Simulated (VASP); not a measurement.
A run of VASP 6.6.1:

The input INCAR:

```
PREC     = Accurate       # precision mode
ENCUT    = 520            # plane-wave cutoff, eV
EDIFF    = 1E-6           # SCF threshold, eV
ISMEAR   = 0              # smearing method
SIGMA    = 0.05           # smearing width, eV
LREAL    = F              # projectors in reciprocal space
LASPH    = T              # aspherical terms in the spheres
NELM     = 60             # most SCF steps
ALGO     = Normal         # electronic algorithm
ISIF     = 2              # what is computed and relaxed
LWAVE    = F              # write WAVECAR
LCHARG   = T              # write CHGCAR
GGA      = PE             # functional
LELF     = T              # ELF
LVHAR    = T            
ISYM     = 0            
NBANDS   = 36             # bands
```

KPOINTS

```
regular mesh
0
Gamma
  10 10 2
```

POSCAR

```
BN
1.0
   -2.5545800960      0.0000000000      0.0000000000
   -1.2772900480     -2.2123312592      0.0000000000
   -1.2772900480      0.0000000000     12.6735436055
B N
6 6
Direct
    0.6354573576      0.6666666667      0.0624186182
    0.4687906909      0.6666666667      0.3957519516
    0.3021240242      0.6666666667      0.7290852849
   -0.1145426425      0.3333333333      0.8957519516
    0.2187906909      0.3333333333      0.2290852849
    0.0521240242      0.3333333333      0.5624186182
    0.1978926425      0.6666666667      0.9375480484
    0.5312259758      0.6666666667      0.2708813818
    0.3645593091      0.6666666667      0.6042147151
   -0.0521073575      0.3333333333      0.7708813818
    0.2812259758      0.3333333333      0.1042147151
    0.1145593091      0.3333333333      0.4375480484
```

Potentials or basis: VASP PAW PBE potentials, release 64 (B, N).

The run is started by

```bash
$ cat potpaw_PBE.64/B/POTCAR potpaw_PBE.64/N/POTCAR > POTCAR
$ mpirun -np 1 vasp_std > vasp.out
```

Hardware: 1 thread of Intel(R) Xeon(R) Platinum 8488C (Sapphire Rapids), with other jobs on the host.

Q: Estimate the wall time of this run.

A: Wall time 3.9 min on 1 thread of Intel(R) Xeon(R) Platinum 8488C (Sapphire Rapids), on a shared host, peak memory 0.3 GiB. Counts: scf iterations 15, k points 104.
